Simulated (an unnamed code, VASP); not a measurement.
## Sn3C: VASP beside the unnamed code

The input INCAR:

```
  ALGO = Normal
  EDIFF = 1E-6
  EDIFFG = -0.04
  ENCUT = 600
  GGA = PE
  IBRION = 2
  ISIF = 3
  ISMEAR = 0
  LASPH = True
  LCHARG = False
  LREAL = False
  LWAVE = False
  NELM = 100
  NSW = 90
  PREC = Accurate
  SIGMA = 0.1
```

The input KPOINTS:

```
k-points
0
Gamma
  4 4 4
```

POSCAR

```
Sn3C
1.0
    4.9311623300      0.0000000000      0.0000000000
    0.0000000000      4.9311623300      0.0000000000
    0.0000000000      0.0000000000      4.9311623300
Sn C
3 1
Direct
    0.0000000000      0.5000000000      0.5000000000
    0.5000000000      0.0000000000      0.5000000000
    0.5000000000      0.5000000000      0.0000000000
    0.0000000000      0.0000000000      0.0000000000
```

Input for the unnamed code:

```yaml
crystal:
  lattice:
    - [4.93116233, 0.0, 0.0]
    - [0.0, 4.93116233, 0.0]
    - [0.0, 0.0, 4.93116233]
  atoms:
    - { symbol: Sn, position: [0.0, 0.5, 0.5] }
    - { symbol: Sn, position: [0.5, 0.0, 0.5] }
    - { symbol: Sn, position: [0.5, 0.5, 0.0] }
    - { symbol: C, position: [0.0, 0.0, 0.0] }
basis:
  ecutwfc: 420
kpoints:
  mp_grid: { grid: [4, 4, 4] }
hamiltonian:
  xc: pbe
scf:
  occupations: { method: gaussian, width: 0.1 }
  lower_state_search: "off"
output:
  forces: true
  stress: true
  eigenvalues: true
relax:
  adjacent_minimum: "off"
  f_tol: 0.04
  max_steps: 70
  cell: { stress_tol: 0.4 }
```

Change from the starting cell: species swapped into the LaNd3 type (Pm-3m, No. 221).

Alike in both runs: task relaxation of cell and atoms; functional PBE; k mesh 4 × 4 × 4; occupations gaussian, width 0.1 eV; no spin polarisation.

|  | VASP | unnamed code |
| --- | --- | --- |
| version | VASP 6.6.1 | unnamed code |
| potentials or method | VASP PAW PBE potentials, release 64 (Sn_d, C), cutoff 600 eV | scalar-relativistic, plane waves, PAW |
| valence electrons in the cell | 46 | 46 |

```tsv
	VASP	unnamed code	unnamed code less VASP
gap on the k mesh at the Fermi level, each at its own relaxed structure (eV)	none	none	-
relaxed volume (Å³/atom)	22.76	22.76	-0.002
relaxed length of the cell vector where the two differ most in proportion (Å)	4.499	4.499	-0.0002
```

A gap of «none» marks a metal or a gap that the smearing closes.

Noted on VASP's run: the volume moved by over 15 %.

Cost of the runs:

|  | VASP | unnamed code |
| --- | --- | --- |
| wall time | not given | 15 s |
| run on | 1 core | 1 thread |
| processor | Intel Xeon 8259CL | AMD EPYC 7R43 (Zen 3) |
| launch command | `mpirun -np 1 vasp_std > vasp.out` | `dft run input.yaml --threads 1 --pin off --max-ram 2560MiB --backend cpu --events-out ev --progress --plain --runs-dir out` |

Each run was timed once on a shared host, so it is rough. The unnamed code's time covers its whole relaxation, of 6 steps. The unnamed code was a development build. These times show the scale of the cost.
